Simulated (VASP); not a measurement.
K7Ta8O24 (a cell with a defect), 39 atoms in the cell. The cell holds a defect, 39 atoms: a = 8.046 Å, b = 8.046 Å, c = 8.046 Å, α = 90.00°, β = 90.00°, γ = 90.00°. 

```yaml
Program: VASP 6.6.1
Task: single point
Functional: PBE
Potentials_or_basis: VASP PAW PBE potentials, release 64 (Ta_pv, O, K_sv)
Cutoff: 520 eV
k_mesh: 1 × 1 × 1
Occupations: fermi-dirac, width 0.01 eV
Spin: collinear spin
Fixed_moment: 1 μB
Dipole_correction: no
Further_INCAR_settings: LREAL = Auto; ALGO = Normal; EDIFF = 1e-06; NBANDS = 176
```

Potentials or basis: VASP PAW PBE potentials, release 64 (Ta_pv, O, K_sv).

Run with:

```console
$ cat potpaw_PBE.64/Ta_pv/POTCAR potpaw_PBE.64/O/POTCAR potpaw_PBE.64/K_sv/POTCAR > POTCAR
$ mpirun -np 1 vasp_gam > vasp.out
```

Hardware: 1 thread of Oxide Virtual Turin-like Processor, with other jobs on the host.

Task: Estimate the wall time of this run.

Result: Run time: 7.4 min on 1 thread of Oxide Virtual Turin-like Processor, on a shared host, peak memory 0.64 GiB. Counts: scf iterations 23, k points 1.
